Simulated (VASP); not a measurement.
# GaAs (F-43m) in VASP: notebook

Runs on GaAs. Level: PBE. Tasks: vibrations by perturbation theory.

All numbers are computed with VASP 6.6.1; they aren't measurements. Logs are shortened: lines on timing, memory, paths and dates and some standing lists are left out, and cuts for length are marked.

## 1. The cell of the first run

The structure is cubic, space group F-43m (No. 216). The conventional cell has a = 5.750 Å, b = 5.750 Å, c = 5.750 Å, α = 90.00°, β = 90.00°, γ = 90.00°. Within 3.3 Å of Ga (site symmetry -43m) lie 4 As at 2.49 Å. As (site symmetry -43m) has 4 Ga at 2.49 Å within 3.3 Å.

## 2. Vibrations by perturbation theory, PBE

INCAR

```
SYSTEM = GaAs
ALGO     = Normal         ! electronic algorithm
EDIFF    = 1E-8           ! SCF threshold, eV
ENCUT    = 500            ! plane-wave cutoff, eV
GGA      = PE             ! functional
GGA_COMPAT= .FALSE.      
IBRION   = 8              ! ionic algorithm
ISIF     = 2              ! what is computed and relaxed
ISMEAR   = -1             ! smearing method
LASPH    = .TRUE.         ! aspherical terms in the spheres
LCHARG   = .FALSE.        ! write CHGCAR
LREAL    = .FALSE.        ! projectors in reciprocal space
LWAVE    = .FALSE.        ! write WAVECAR
NELM     = 120            ! most SCF steps
NSW      = 1              ! ionic steps
PREC     = Accurate       ! precision mode
SIGMA    = 0.1            ! smearing width, eV
```

KPOINTS

```
k-points
0
G
  7 7 7
  0 0 0
```

POSCAR

```
GaAs
1.0
    0.0000000000      2.8750910000      2.8750910000
    2.8750910000      0.0000000000      2.8750910000
    2.8750910000      2.8750910000      0.0000000000
Ga As
1 1
Direct
    0.0000000000      0.0000000000      0.0000000000
    0.2500000000      0.2500000000      0.2500000000
```

Potentials or basis: VASP PAW PBE potentials, release 64 (Ga_d, As).

Command:

```bash
cat potpaw_PBE.64/Ga_d/POTCAR potpaw_PBE.64/As/POTCAR > POTCAR
mpirun -np 1 vasp_std > vasp.out
```

OUTCAR:

```text
SYSTEM = GaAs
   EDIFF = 1E-8
   ENCUT = 500
   GGA = PE
   IBRION = 8
   ISIF = 2
   ISMEAR = -1
   LASPH = .TRUE.
   LREAL = .FALSE.
   NELM = 120
   NSW = 1
   PREC = Accurate

 ion  position               nearest neighbor table
   1  0.000  0.000  0.000-   2 2.49   2 2.49   2 2.49   2 2.49
   2  0.250  0.250  0.250-   1 2.49   1 2.49   1 2.49   1 2.49

  LATTYP: Found a face centered cubic cell.
 ALAT       =     5.7501820000

  Lattice vectors:

 A1 = (   0.0000000000,   2.8750910000,   2.8750910000)
 A2 = (   2.8750910000,   0.0000000000,   2.8750910000)
 A3 = (   2.8750910000,   2.8750910000,   0.0000000000)

Analysis of symmetry for initial positions (statically):
=====================================================================
 Subroutine PRICEL returns:
 Original cell was already a primitive cell.

 Routine SETGRP: Setting up the symmetry group for a
 face centered cubic supercell.

 Subroutine GETGRP returns: Found 24 space group operations
 (whereof 24 operations were pure point group operations)
 out of a pool of 48 trial point group operations.

The static configuration has the point symmetry T_d .

Analysis of symmetry for dynamics (positions and initial velocities):
=====================================================================
 Subroutine PRICEL returns:
 Original cell was already a primitive cell.

 Routine SETGRP: Setting up the symmetry group for a
 face centered cubic supercell.

 Subroutine GETGRP returns: Found 24 space group operations
 (whereof 24 operations were pure point group operations)
 out of a pool of 48 trial point group operations.

The dynamic configuration has the point symmetry T_d .

 Subroutine INISYM returns: Found 24 space group operations
 (whereof 24 operations are pure point group operations),
 and found     1 'primitive' translations

----------------------------------------------------------------------------------------

                                     Primitive cell

  volume of cell :      47.5319

  direct lattice vectors                    reciprocal lattice vectors
     0.000000000  2.875091000  2.875091000    -0.173907539  0.173907539  0.173907539
     2.875091000  0.000000000  2.875091000     0.173907539 -0.173907539  0.173907539
     2.875091000  2.875091000  0.000000000     0.173907539  0.173907539 -0.173907539

  length of vectors
     4.065992685  4.065992685  4.065992685     0.301216693  0.301216693  0.301216693

  position of ions in fractional coordinates (direct lattice)
     0.000000000  0.000000000  0.000000000
     0.250000000  0.250000000  0.250000000

  ion indices of the primitive-cell ions
   primitive index   ion index
                 1           1
                 2           2

----------------------------------------------------------------------------------------

 KPOINTS: k-points

Automatic generation of k-mesh.
 Grid dimensions read from file:
 generate k-points for:    7    7    7

 Generating k-lattice:

  Cartesian coordinates                     Fractional coordinates (reciprocal lattice)
    -0.024843934  0.024843934  0.024843934     0.142857143  0.000000000  0.000000000
     0.024843934 -0.024843934  0.024843934     0.000000000  0.142857143  0.000000000
     0.024843934  0.024843934 -0.024843934     0.000000000  0.000000000  0.142857143

  Length of vectors
     0.043030956  0.043030956  0.043030956

  Shift w.r.t. Gamma in fractional coordinates (k-lattice)
     0.000000000  0.000000000  0.000000000

 Subroutine IBZKPT returns following result:
 ===========================================

 Found     20 irreducible k-points:

 Following reciprocal coordinates:
            Coordinates               Weight
  0.000000  0.000000  0.000000      1.000000
  0.142857  0.000000  0.000000      8.000000
  0.285714  0.000000  0.000000      8.000000
  0.428571  0.000000  0.000000      8.000000
  0.142857  0.142857  0.000000      6.000000
  0.285714  0.142857  0.000000     24.000000
[... 12 lines left out ...]
 -0.428571  0.428571  0.142857     24.000000
 -0.285714  0.428571  0.142857     24.000000
[... 22 lines left out ...]
   IBRION =      8    ionic relax: 0-MD 1-quasi-New 2-CG
   NFREE  =      0    steps in history (QN), initial steepest desc. (CG)
   ISIF   =      2    stress and relaxation
   ISYM   =      2    0-nonsym 1-usesym 2-fastsym
   POTIM  = 0.5000    time-step for ionic-motion
   TEBEG  =    0.0;   TEEND  =   0.0 temperature during run
   PSTRESS=    0.0 pullay stress
   NELECT =      18.0000    total number of electrons
   NUPDOWN=      -1.0000    fix difference up-down
   EMIN   =  10.00;   EMAX   =-10.00  energy-range for DOS
   EFERMI =   0.00;   METHOD = LEGACY
   ISMEAR =    -1;   SIGMA  =   0.10  broadening in eV -4-tet -1-fermi 0-gaus
   EFERMI_NEDOS =   21; number of points for ismear=-14 and -15
   IALGO  =     38    algorithm
   IMIX   =      4    mixing-type and parameters
     AMIX     =   0.40;   BMIX     =  1.00
     AMIX_MAG =   1.60;   BMIX_MAG =  1.00
  volume/ion in A,a.u.               =      23.77       160.38
  Fermi-wavevector in a.u.,A,eV,Ry     =   1.184415  2.238221 19.086797  1.402840
  Thomas-Fermi vector in A             =   2.320630
   LORBIT       =      0    0 simple, 1 ext, 2 COOP (PROOUT), +10 PAW based schemes
   GGA     = PE    functional components
   LHFCALC =     F    Hartree Fock is set to
   AEXX    =    0.0000 exact exchange contribution
   IVDW    =     0    specifies the selected vdW correction
   LEPSILON=     F    determine dielectric tensor
   LRPA    =     F    only Hartree local field effects (RPA)
 non-spin polarized calculation
  energy-cutoff  :      500.00
  volume of cell :       47.53
 maximum number of plane-waves:      1243
 NGX is ok and might be reduce to    30

--------------------------------------- Ionic step        1  -------------------------------------------

 number of electron      17.9999988 magnetization

 Free energy of the ion-electron system (eV)
  ---------------------------------------------------
  ext. energy  EPLUGINS =         0.00000000
  ---------------------------------------------------
  free energy    TOTEN  =        -8.26609977 eV

  energy without entropy =       -8.26425144  energy(sigma->0) =       -8.26517561

 E-fermi :   3.6587     XC(G=0):  -9.3596

 val. band max:        3.6152061583   @ k =   0.0000   0.0000   0.0000
 cond. band min:       4.3718717893   @ k =   0.4286   0.0000   0.0000
 fundamental gap:      0.7566656310
 Fermi energy:         3.6587047906

 k-point     1 :       0.0000    0.0000    0.0000
  band No.  band energies     occupation
      1     -11.2555      2.00000
      2     -11.2555      2.00000
      3     -11.2555      2.00000
      4     -11.1881      2.00000
      5     -11.1881      2.00000
      6      -8.9018      2.00000
      7       3.4712      1.73413
      8       3.4712      1.73413
      9       3.4712      1.73413
     10       3.6152      1.21413
     11       7.1835      0.00000
     12       7.1835      0.00000
     13       7.1835      0.00000
[... 292 lines left out ...]
      2     -11.2298      2.00000
      3     -11.2195      2.00000
      4     -11.1968      2.00000
      5     -11.1844      2.00000
      6      -6.6389      2.00000
      7      -2.9037      2.00000
      8      -0.0856      2.00000
      9       0.8879      2.00000
     10       6.7140      0.00000
     11       8.5205      0.00000
     12       9.3263      0.00000
     13      10.0567      0.00000

------------------------ aborting loop because EDIFF is reached ----------------------------------------

  FORCE on cell =-STRESS in cart. coord.  units (eV):
  Direction    XX          YY          ZZ          XY          YZ          ZX
  --------------------------------------------------------------------------------------
  -------------------------------------------------------------------------------------
  Total        0.0169050      0.0169050      0.0169050     -0.0000000      0.0000000      0.0000000
  in kB        0.5698241      0.5698241      0.5698241     -0.0000000      0.0000000      0.0000000
  external PRESSURE =       0.5698241 kB  Pullay stress =       0.0000000 kB

 VOLUME and BASIS-vectors are now :
 -----------------------------------------------------------------------------
  energy-cutoff  :      500.00
  volume of cell :       47.53
      direct lattice vectors                 reciprocal lattice vectors
     0.000000000  2.875091000  2.875091000    -0.173907539  0.173907539  0.173907539
     2.875091000  0.000000000  2.875091000     0.173907539 -0.173907539  0.173907539
     2.875091000  2.875091000  0.000000000     0.173907539  0.173907539 -0.173907539

 POSITION                                       TOTAL-FORCE (eV/Angst)
 -----------------------------------------------------------------------------------
      0.00000      0.00000      0.00000        -0.000000     -0.000000      0.000000
      1.43755      1.43755      1.43755         0.000000      0.000000     -0.000000
 -----------------------------------------------------------------------------------
    total drift:                                0.000000      0.000000      0.000000

  FREE ENERGIE OF THE ION-ELECTRON SYSTEM (eV)
  ---------------------------------------------------
  free  energy   TOTEN  =        -8.2660997693 eV

  energy  without entropy=       -8.2642514410  energy(sigma->0) =       -8.26517561

[... ionic steps 2 to 3 ...]

--------------------------------------- Ionic step        4  -------------------------------------------

------------------------ aborting loop because EDIFF is reached ----------------------------------------

[... ionic steps 5 to 6 ...]

--------------------------------------- Ionic step        7  -------------------------------------------

 Free energy of the ion-electron system (eV)
  ---------------------------------------------------
  ---------------------------------------------------
  free energy    TOTEN  =        -0.04381562 eV

  energy without entropy =       -0.04381562

------------------------ aborting loop because EDIFF is reached ----------------------------------------

 INTERNAL STRAIN TENSOR  FOR ION    2  DIRECTION 1   (eV/Angst):
 -----------------------------------------------------------------------------
     0.00644  0.00000  0.00000
     0.00000 -0.00150 -5.98116
     0.00000 -5.98116 -0.00150

 INTERNAL STRAIN TENSOR FOR ION    2 for displacements in x,y,z  (eV/Angst):
          X           Y           Z          XY          YZ          ZX
  --------------------------------------------------------------------------------
  x     0.00000     0.00000     0.00000     0.00000    -5.98116     0.00000
  y     0.00000     0.00000     0.00000     0.00000     0.00000    -5.98116
  z     0.00000     0.00000     0.00000    -5.98116     0.00000     0.00000

 SECOND DERIVATIVES (NOT SYMMETRIZED)
 ------------------------------------
               1X          1Y          1Z          2X          2Y          2Z
  1X    -8.264136    0.000000    0.000000    8.264136    0.000000    0.000000
  1Y     0.000000   -8.264136    0.000000    0.000000    8.264136    0.000000
  1Z     0.000000    0.000000   -8.264136    0.000000    0.000000    8.264136
  2X     8.308681    0.000000    0.000000   -8.308681    0.000000    0.000000
  2Y     0.000000    8.308681    0.000000    0.000000   -8.308681    0.000000
  2Z     0.000000    0.000000    8.308681    0.000000    0.000000   -8.308681

 Eigenvectors and eigenvalues of the dynamical matrix
 ----------------------------------------------------

   1 f  =    7.488112 THz    47.049193 2PiTHz  249.776519 cm-1    30.968328 meV
             X         Y         Z           dx          dy          dz
      0.000000  0.000000  0.000000     0.718769   -0.000000    0.000000
      1.437545  1.437545  1.437545    -0.695249    0.000000    0.000000
[... 21 lines left out ...]
   6 f/i=    0.010058 THz     0.063195 2PiTHz    0.335490 cm-1     0.041595 meV
             X         Y         Z           dx          dy          dz
      0.000000  0.000000  0.000000     0.154842   -0.532482   -0.419354
      1.437545  1.437545  1.437545     0.160081   -0.550496   -0.433541

--------------------------------------------------------------------------------------------------------

 ELASTIC MODULI CONTR FROM IONIC RELAXATION (kBar)
 Direction    XX          YY          ZZ          XY          YZ          ZX
 --------------------------------------------------------------------------------
 XX          -0.0000     -0.0000     -0.0000      0.0000      0.0000      0.0000
 YY          -0.0000     -0.0000     -0.0000      0.0000      0.0000      0.0000
 ZZ          -0.0000     -0.0000     -0.0000      0.0000      0.0000      0.0000
 XY           0.0000      0.0000      0.0000   -143.8716      0.0000      0.0000
 YZ           0.0000      0.0000      0.0000      0.0000   -143.8716      0.0000
 ZX           0.0000      0.0000      0.0000      0.0000      0.0000   -143.8716
 --------------------------------------------------------------------------------
```

Run time: 3.7 min. Hardware: 1 thread of Intel Xeon 8481C, shared host; peak memory 0.26 GiB.

Results:

* Highest phonon frequency at Γ, LO-TO splitting left out: 250 cm⁻¹

Phonon frequencies in cm⁻¹ (negative: imaginary):
```tsv
q point	frequencies
(0.000, 0.000, 0.000)	0 0 0 250 250 250
```

(Continued in part 2 of 2.)
